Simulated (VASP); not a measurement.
# Fe (Pm-3m) in VASP: notebook, part 2 of 2

VASP 6.6.1.

### Step 3. Single point, RPBE (volume scaled by 1.04)

INCAR

```
  ALGO = Normal
  EDIFF = 1E-6
  ENCUT = 520
  GGA = RP
  ISIF = 2
  ISMEAR = -1
  LASPH = True
  LCHARG = False
  LREAL = False
  LWAVE = False
  NBANDS = 10
  NELM = 80
  PREC = Accurate
  SIGMA = 0.1
```

KPOINTS

```
k-points
0
Gamma
  15 15 15
```

POSCAR

```
Fe
1.0
    2.3181035039      0.0000000000      0.0000000000
    0.0000000000      2.3181035039      0.0000000000
    0.0000000000      0.0000000000      2.3181035039
Fe
1
Direct
    0.0000000000      0.0000000000      0.0000000000
```

Potentials or basis: VASP PAW PBE potentials, release 64 (Fe).

Started as:

```sh
cat potpaw_PBE.64/Fe/POTCAR > POTCAR
mpirun -np 1 vasp_std > vasp.out
```

OUTCAR:

```text
EDIFF = 1E-6
   ENCUT = 520
   GGA = RP
   ISIF = 2
   ISMEAR = -1
   LASPH = True
   LREAL = False
   NELM = 80
   PREC = Accurate

 ion  position               nearest neighbor table
   1  0.000  0.000  0.000-

  LATTYP: Found a simple cubic cell.
 ALAT       =     2.3181035039

  Lattice vectors:

 A1 = (   2.3181035039,   0.0000000000,   0.0000000000)
 A2 = (   0.0000000000,   2.3181035039,   0.0000000000)
 A3 = (   0.0000000000,   0.0000000000,   2.3181035039)

Analysis of symmetry for initial positions (statically):
=====================================================================
 Subroutine PRICEL returns:
 Original cell was already a primitive cell.

 Routine SETGRP: Setting up the symmetry group for a
 simple cubic supercell.

 Subroutine GETGRP returns: Found 48 space group operations
 (whereof 48 operations were pure point group operations)
 out of a pool of 48 trial point group operations.

The static configuration has the point symmetry O_h .

Analysis of symmetry for dynamics (positions and initial velocities):
=====================================================================
 Subroutine PRICEL returns:
 Original cell was already a primitive cell.

 Routine SETGRP: Setting up the symmetry group for a
 simple cubic supercell.

 Subroutine GETGRP returns: Found 48 space group operations
 (whereof 48 operations were pure point group operations)
 out of a pool of 48 trial point group operations.

The dynamic configuration has the point symmetry O_h .

 Subroutine INISYM returns: Found 48 space group operations
 (whereof 48 operations are pure point group operations),
 and found     1 'primitive' translations

----------------------------------------------------------------------------------------

                                     Primitive cell

  volume of cell :      12.4566

  direct lattice vectors                    reciprocal lattice vectors
     2.318103504  0.000000000  0.000000000     0.431387122  0.000000000  0.000000000
     0.000000000  2.318103504  0.000000000     0.000000000  0.431387122  0.000000000
     0.000000000  0.000000000  2.318103504     0.000000000  0.000000000  0.431387122

  length of vectors
     2.318103504  2.318103504  2.318103504     0.431387122  0.431387122  0.431387122

  position of ions in fractional coordinates (direct lattice)
     0.000000000  0.000000000  0.000000000

  ion indices of the primitive-cell ions
   primitive index   ion index
                 1           1

----------------------------------------------------------------------------------------

 KPOINTS: k-points

Automatic generation of k-mesh.
 Grid dimensions read from file:
 generate k-points for:   15   15   15

 Generating k-lattice:

  Cartesian coordinates                     Fractional coordinates (reciprocal lattice)
     0.028759141  0.000000000  0.000000000     0.066666667  0.000000000  0.000000000
     0.000000000  0.028759141  0.000000000     0.000000000  0.066666667  0.000000000
     0.000000000  0.000000000  0.028759141     0.000000000  0.000000000  0.066666667

  Length of vectors
     0.028759141  0.028759141  0.028759141

  Shift w.r.t. Gamma in fractional coordinates (k-lattice)
     0.000000000  0.000000000  0.000000000

 Subroutine IBZKPT returns following result:
 ===========================================

 Found    120 irreducible k-points:

 Following reciprocal coordinates:
            Coordinates               Weight
  0.000000  0.000000  0.000000      1.000000
  0.066667  0.000000  0.000000      6.000000
  0.133333  0.000000  0.000000      6.000000
  0.200000  0.000000  0.000000      6.000000
  0.266667  0.000000  0.000000      6.000000
  0.333333  0.000000  0.000000      6.000000
[... 16 lines left out ...]
  0.266667  0.200000  0.000000     24.000000
  0.333333  0.200000  0.000000     24.000000
 [... further k-points ...]
   k-points           NKPTS =    120   k-points in BZ     NKDIM =    120   number of bands    NBANDS=     10
   number of dos      NEDOS =    301   number of ions     NIONS =      1
   total plane-waves  NPLWV =   5832
   dimension x,y,z NGX =    18 NGY =   18 NGZ =   18
   dimension x,y,z NGXF=    36 NGYF=   36 NGZF=   36
   ions per type =               1
   NGX,Y,Z   is equivalent  to a cutoff of  12.91, 12.91, 12.91 a.u.
   NGXF,Y,Z  is equivalent  to a cutoff of  25.82, 25.82, 25.82 a.u.
 SYSTEM =  unknown system
   PREC   = accura    normal or accurate (medium, high low for compatibility)
   ISTART =      0    job   : 0-new  1-cont  2-samecut
   ICHARG =      2    charge: 1-file 2-atom 10-const
   ISPIN  =      1    spin polarized calculation?
   LNONCOLLINEAR =      F non collinear calculations
   LSORBIT =      F    spin-orbit coupling
   LASPH  =      T    aspherical Exc in radial PAW
   ENCUT  =  520.0 eV  38.22 Ry    6.18 a.u.   4.31  4.31  4.31*2*pi/ulx,y,z
   NELM   =     80;   NELMIN=  2; NELMDL= -5     # of ELM steps
   EDIFF  = 0.1E-05   stopping-criterion for ELM
   LREAL  =      F    real-space projection
   EDIFFG = 0.1E-04   stopping-criterion for IOM
   NSW    =      0    number of steps for IOM
   IBRION =     -1    ionic relax: 0-MD 1-quasi-New 2-CG
   NFREE  =      0    steps in history (QN), initial steepest desc. (CG)
   ISIF   =      2    stress and relaxation
   ISYM   =      2    0-nonsym 1-usesym 2-fastsym
   POTIM  = 0.5000    time-step for ionic-motion
   TEBEG  =    0.0;   TEEND  =   0.0 temperature during run
   PSTRESS=    0.0 pullay stress
   NELECT =       8.0000    total number of electrons
   NUPDOWN=      -1.0000    fix difference up-down
   EMIN   =  10.00;   EMAX   =-10.00  energy-range for DOS
   EFERMI =   0.00;   METHOD = LEGACY
   ISMEAR =    -1;   SIGMA  =   0.10  broadening in eV -4-tet -1-fermi 0-gaus
   EFERMI_NEDOS =   21; number of points for ismear=-14 and -15
   IALGO  =     38    algorithm
   IMIX   =      4    mixing-type and parameters
     AMIX     =   0.40;   BMIX     =  1.00
     AMIX_MAG =   1.60;   BMIX_MAG =  1.00
  volume/ion in A,a.u.               =      12.46        84.06
  Fermi-wavevector in a.u.,A,eV,Ry     =   1.412446  2.669137 27.143692  1.995005
  Thomas-Fermi vector in A             =   2.534194
   LORBIT       =      0    0 simple, 1 ext, 2 COOP (PROOUT), +10 PAW based schemes
   GGA     = RP    functional components
   LHFCALC =     F    Hartree Fock is set to
   AEXX    =    0.0000 exact exchange contribution
   IVDW    =     0    specifies the selected vdW correction
   LEPSILON=     F    determine dielectric tensor
   LRPA    =     F    only Hartree local field effects (RPA)
 non-spin polarized calculation
  energy-cutoff  :      520.00
  volume of cell :       12.46
 maximum number of plane-waves:       343
 NGX is ok and might be reduce to    18
   NGX =  9   NGY =  9   NGZ =  9

 number of electron       7.9999994 magnetization

 Free energy of the ion-electron system (eV)
  ---------------------------------------------------
  ext. energy  EPLUGINS =         0.00000000
  ---------------------------------------------------
  free energy    TOTEN  =        -6.63180633 eV

  energy without entropy =       -6.54642577  energy(sigma->0) =       -6.58911605

 E-fermi :   5.2570     XC(G=0): -12.4484

 val. band max:        5.2498054218   @ k =   0.4000   0.2667   0.2000
 cond. band min:       5.2620026880   @ k =   0.2667   0.0667   0.0000
 fundamental gap:      0.0121972662
 Fermi energy:         5.2569810173

 k-point     1 :       0.0000    0.0000    0.0000
  band No.  band energies     occupation
      1      -2.6449      2.00000
      2       1.8056      2.00000
      3       1.8056      2.00000
      4       6.1385      0.00030
      5       6.1385      0.00030
      6       6.1385      0.00030
      7      25.1551      0.00000
      8      25.1551      0.00000
      9      25.1551      0.00000
     10      29.0064      0.00000

 k-point     2 :       0.0667    0.0000    0.0000
  band No.  band energies     occupation
      1      -2.5081      2.00000
      2       1.8296      2.00000
      3       1.8829      2.00000
      4       6.0698      0.00059
      5       6.0698      0.00059
      6       6.1439      0.00028
      7      23.5188      0.00000
      8      25.3481      0.00000
      9      25.3481      0.00000
     10      28.9965      0.00000
[... 274 lines left out ...]
 k-point    24 :       0.3333    0.2000    0.0000
  band No.  band energies     occupation
      1       0.9845      2.00000
      2       2.5734      2.00000
      3       3.5320      2.00000
      4       5.1269      1.57196
      5       5.3296      0.65187
      6       5.7626      0.01266
      7      14.2444      0.00000
      8      21.4601      0.00000
      9      29.8166      0.00000
     10      30.8598      0.00000

 [... further k-points ...]
[... 5 lines left out ...]
  --------------------------------------------------------------------------------------
  -------------------------------------------------------------------------------------
  Total       -0.5785140     -0.5785140     -0.5785140     -0.0000000     -0.0000000      0.0000000
  in kB      -74.4090884    -74.4090884    -74.4090884     -0.0000000     -0.0000000      0.0000000
  external PRESSURE =     -74.4090884 kB  Pullay stress =       0.0000000 kB

 VOLUME and BASIS-vectors are now :
 -----------------------------------------------------------------------------
  energy-cutoff  :      520.00
  volume of cell :       12.46
      direct lattice vectors                 reciprocal lattice vectors
     2.318103504  0.000000000  0.000000000     0.431387122  0.000000000  0.000000000
     0.000000000  2.318103504  0.000000000     0.000000000  0.431387122  0.000000000
     0.000000000  0.000000000  2.318103504     0.000000000  0.000000000  0.431387122

 POSITION                                       TOTAL-FORCE (eV/Angst)
 -----------------------------------------------------------------------------------
      0.00000      0.00000      0.00000         0.000000      0.000000      0.000000
 -----------------------------------------------------------------------------------
    total drift:                               -0.000000      0.000000      0.000000

  FREE ENERGIE OF THE ION-ELECTRON SYSTEM (eV)
  ---------------------------------------------------
  free  energy   TOTEN  =        -6.6318063258 eV

  energy  without entropy=       -6.5464257679  energy(sigma->0) =       -6.58911605
```

OSZICAR:

```text
N       E                     dE             d eps       ncg     rms          rms(c)
DAV:   1     0.199384426723E+02    0.19938E+02   -0.43369E+03  2500   0.100E+03
DAV:   2    -0.711122121397E+01   -0.27050E+02   -0.26007E+02  2422   0.132E+02
DAV:   3    -0.764106128262E+01   -0.52984E+00   -0.52540E+00  2746   0.236E+01
DAV:   4    -0.764361811220E+01   -0.25568E-02   -0.25564E-02  2702   0.154E+00
DAV:   5    -0.764363980543E+01   -0.21693E-04   -0.21693E-04  2702   0.134E-01    0.898E+00
DAV:   6    -0.677517390487E+01    0.86847E+00   -0.10813E+01  2628   0.474E+01    0.270E+00
DAV:   7    -0.664140019761E+01    0.13377E+00   -0.98394E-01  2652   0.141E+01    0.779E-01
DAV:   8    -0.663342542765E+01    0.79748E-02   -0.85017E-03  3462   0.811E-01    0.314E-01
DAV:   9    -0.663183126795E+01    0.15942E-02   -0.23726E-03  3264   0.298E-01    0.553E-02
DAV:  10    -0.663181399723E+01    0.17271E-04   -0.28880E-05  2948   0.593E-02    0.168E-02
DAV:  11    -0.663180637912E+01    0.76181E-05   -0.98751E-07  1724   0.101E-02    0.130E-03
DAV:  12    -0.663180632582E+01    0.53302E-07   -0.38527E-08  1290   0.183E-03
   1 F= -.66318063E+01 E0= -.65891160E+01  d E =-.853806E-01
```

stdout:

```text
POSCAR found type information on POSCAR Fe
 POSCAR found :  1 types and       1 ions
 scaLAPACK will be used
 -----------------------------------------------------------------------------
|                                                                             |
|                                                                             |
|     You enforced a specific xc type in the INCAR file but a different       |
|     I HOPE YOU KNOW WHAT YOU ARE DOING!                                     |
|                                                                             |
 -----------------------------------------------------------------------------

 LDA part: xc-table for (Slater+PW92), standard interpolation
 POSCAR, INCAR and KPOINTS ok, starting setup
 FFT: planning ... GRIDC
 FFT: planning ... GRID_SOFT
 FFT: planning ... GRID
 WAVECAR not read
 entering main loop
```

Wall time 7 s (1 thread of Intel Xeon Platinum 8488C (Sapphire Rapids), shared host); peak memory 0.12 GiB.

What came out:

| Property | Result |
| --- | --- |
| Free energy | -6.6318 eV |
| Pressure | -7.4 GPa |
| Band gap on the k mesh | zero (band 4 reaches 7.10 eV, above the bottom of band 5 at 4.66 eV) |

Levels at points of the mesh, in eV from the Fermi level:
```csv
k point,band 2,band 3,band 4,band 5,band 6,band 7
"(0.00, 0.00, 0.00)",-3.45,-3.45,0.88,0.88,0.88,19.90
```

Caveat: the PAW data sets were made with another functional, which shifts forces and pressure a little; the run has no spin polarisation.

### Step 4. Single point, RPBE (volume scaled by 1.08)

INCAR

```
PREC = Accurate ; ENCUT = 520
EDIFF = 1E-6 ; ISMEAR = -1
SIGMA = 0.1 ; LREAL = F
LASPH = T ; NELM = 60
ALGO = Normal ; ISIF = 2
LWAVE = F ; LCHARG = F
GGA = RP ; NBANDS = 10
```

KPOINTS

```
Automatic mesh
0
Gamma
  15 15 15
```

POSCAR

```
Fe
1.0
    2.3474497016      0.0000000000      0.0000000000
    0.0000000000      2.3474497016      0.0000000000
    0.0000000000      0.0000000000      2.3474497016
Fe
1
Direct
    0.0000000000      0.0000000000      0.0000000000
```

Started as:

```sh
cat potpaw_PBE.64/Fe/POTCAR > POTCAR
mpirun -np 1 vasp_std > vasp.out
```

Run time: 7.3 s. Hardware: 1 thread of Intel Xeon Platinum 8488C (Sapphire Rapids), shared host; peak memory 0.12 GiB.

Results (log left out):

```yaml
Free_energy: -6.6013 eV
Pressure: -12.7 GPa
Band_gap_on_the_k_mesh: zero (band 4 reaches 6.64 eV, above the bottom of band 5 at 4.33 eV)
```

Levels at points of the mesh, in eV from the Fermi level:
```csv
k point,band 1,band 2,band 3,band 4,band 5,band 6,band 7,band 8,band 9
"(0.00, 0.00, 0.00)",-7.69,-3.27,-3.27,0.83,0.83,0.83,19.43,19.43,19.43
```

Caveat: the PAW data sets were made with another functional, which shifts forces and pressure a little; the run has no spin polarisation.

### Step 5. Summary

```tsv
cell	gap on the mesh (eV)	pressure (GPa)
a = 2.288 Å, 1 atom	none	-0.8
a = 2.318 Å, 1 atom	none	-7.4
a = 2.347 Å, 1 atom	none	-12.7
```

Alike in all rows: task single point; level RPBE; potentials or basis VASP PAW PBE potentials, release 64 (Fe); no spin polarisation; k mesh 15 × 15 × 15; cutoff (eV) 520; smearing fermi-dirac 0.1 eV.

Caveats: the PAW data sets were made with another functional, which shifts forces and pressure a little; the run has no spin polarisation.

Absolute energies hang on the potentials; compare differences alone.
